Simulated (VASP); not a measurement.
Wanted: the native input for a VASP 6.6.1 run.

```yaml
Task: single point
Functional: PBEsol
Potentials_or_basis: VASP PAW PBE potentials, release 64 (Os)
Cutoff: 520 eV
k_mesh: 20 × 20 × 20
Occupations: gaussian, width 0.15 eV
Spin: no spin polarisation
Dipole_correction: no
Further_INCAR_settings: ALGO = Fast; EDIFF = 1e-06; NBANDS = 10
```

The structure of Os lies in POSCAR:

```
Os
1.0
    0.0000000000      2.0033500000      2.0033500000
    2.0033500000      0.0000000000      2.0033500000
    2.0033500000      2.0033500000      0.0000000000
Os
1
Direct
    0.0000000000      0.0000000000      0.0000000000
```

This isn't the form of Os at room conditions, which is hcp.

This cell differs from its parent crystal: strain +0.030 along x and y, +0.030 along z.

The input as run:

INCAR

```
ALGO     = Fast           # electronic algorithm
EDIFF    = 1E-6           # SCF threshold, eV
ENCUT    = 520            # plane-wave cutoff, eV
GGA      = PS             # functional
ISIF     = 2              # what is computed and relaxed
ISMEAR   = 0              # smearing method
LASPH    = T              # aspherical terms in the spheres
LCHARG   = F              # write CHGCAR
LREAL    = F              # projectors in reciprocal space
LWAVE    = F              # write WAVECAR
NBANDS   = 10             # bands
NELM     = 80             # most SCF steps
PREC     = Accurate       # precision mode
SIGMA    = 0.15           # smearing width, eV
```

KPOINTS

```
k-points
0
Gamma
  20 20 20
```

Potentials or basis: VASP PAW PBE potentials, release 64 (Os).

The run is started by

```bash
$ cat potpaw_PBE.64/Os/POTCAR > POTCAR
$ mpirun -np 1 vasp_std > vasp.out
```

It gave:

```yaml
Pressure: -43.2 GPa
Band_gap_on_the_k_mesh: zero (bands 4 and 5 overlap by 3.36 eV)
```

Caveat: the cell differs from its parent crystal (strain +0.030 along x and y, +0.030 along z); the cell stands under tension; the PAW data sets were made with another functional, which shifts forces and pressure a little; spin-orbit coupling is left out, which moves the levels of the heavy elements.

Wall time 28 s on 1 thread of Intel Xeon 8481C (shared host), peak memory 0.17 GiB.
